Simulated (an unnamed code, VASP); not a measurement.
One calculation of InSb, two programs

```
CELL_PARAMETERS angstrom
-3.31868 -0.00216 -3.32540
-3.31115 -6.61515 3.31390
-3.31603 6.62423 3.32664
ATOMIC_POSITIONS crystal
In 0.99880 0.99957 0.99951
In 0.49795 0.50113 0.00056
In 0.50268 0.00043 0.50115
In 0.00004 0.49857 0.49872
Sb 0.49935 0.87633 0.12605
Sb 0.99817 0.37465 0.12401
Sb 0.00270 0.87403 0.62466
Sb 0.50031 0.37529 0.62533
```

Change from the starting cell: cell x4, atoms moved at random (sigma 0.1 Å) and cell strained at random (1.5 %), then relaxed without symmetry.

Alike in both runs: functional PBE; k mesh 6 × 4 × 4; occupations gaussian, width 0.2 eV; no spin polarisation.

The unnamed code relaxed the structure, and its values are those at the end. VASP's run is a single point on that final structure, the one shown.

```csv
,VASP,unnamed code
version,VASP 6.6.1,unnamed code
potentials or method,"VASP PAW PBE potentials, release 64 (In_d, Sb), cutoff 520 eV","scalar-relativistic, plane waves, PAW"
valence electrons in the cell,72,112
```

```csv
,VASP,unnamed code,unnamed code less VASP
gap on the k mesh at the Fermi level (eV),none,none,-
pressure (GPa),0.0,0.1,+0.02
rms of the force components (eV/Å),0.007,0.007,+0.0001
```

A gap of «none» marks a metal or a gap that the smearing closes. VASP's potentials hold 72 valence electrons a cell and the unnamed code's 112, so a difference there can come from the potentials and not from the codes.

Neither program's run includes spin-orbit coupling.

Run times:

- unnamed code: 202 s of wall time on 1 thread of an Intel Xeon 6975P-C (Granite Rapids), started by `dft run input.yaml --threads 1 --pin off --max-ram 2560MiB --backend cpu --events-out ev --progress --plain --runs-dir out`.

Each run was timed once on a shared host, so it is rough. The unnamed code's time covers its whole relaxation, of 4 steps. The unnamed code was a development build.
